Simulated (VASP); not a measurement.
Runs of VASP 6.6.1 on Te4O. The structure is that of space group Pm-3m (No. 221), or close to it. The cells are those of the table. The cell was generated, and may not be a known phase.

```csv
task,cell,k mesh,cutoff (eV),gap on the mesh (eV),pressure (GPa),relaxed volume (Å³/atom)
single point,"a = 5.083 Å, 5 atoms",4 × 4 × 4,520,none,-4.8,-
single point,"a = 4.949 Å, 5 atoms",8 × 8 × 8,520,none,-0.2,-
relaxation of cell and atoms,"relaxed from a = 5.083 Å, 5 atoms",4 × 4 × 4,600,none,0.0,(b)
single point,"a = 4.944 Å, 5 atoms",4 × 4 × 4,520,none,(a),-
relaxation of cell and atoms,"relaxed from a = 4.944 Å, 5 atoms",8 × 8 × 8,600,none,0.0,24.15
```

Alike in all rows: level PBE; potentials or basis VASP PAW PBE potentials, release 64 (Te, O); no spin polarisation; smearing gaussian 0.1 eV.

Problem. Fill in the values left out.

Solution. (a) -0.3; (b) 24.04.

Caveats: spin-orbit coupling is left out, which moves the levels of the heavy elements; the cell stands under tension (at least some runs).

A k mesh can miss the band edges, and the runs leave out spin-orbit coupling on Te.

A gap of «none» marks levels without a gap at the run's occupations.

Wall time of the runs with 5 atoms in the input: PBE single point (3 runs), 28 to 68 s each; PBE cell relaxation (2 runs), 61 s to 1.8 min each. They ran on one MPI rank of Intel Xeon Platinum 8488C (Sapphire Rapids). Launch command: `mpirun -np 1 vasp_std > vasp.out`. The times give a sense of scale, and aren't a controlled comparison. The hosts were shared, so the times are rough.
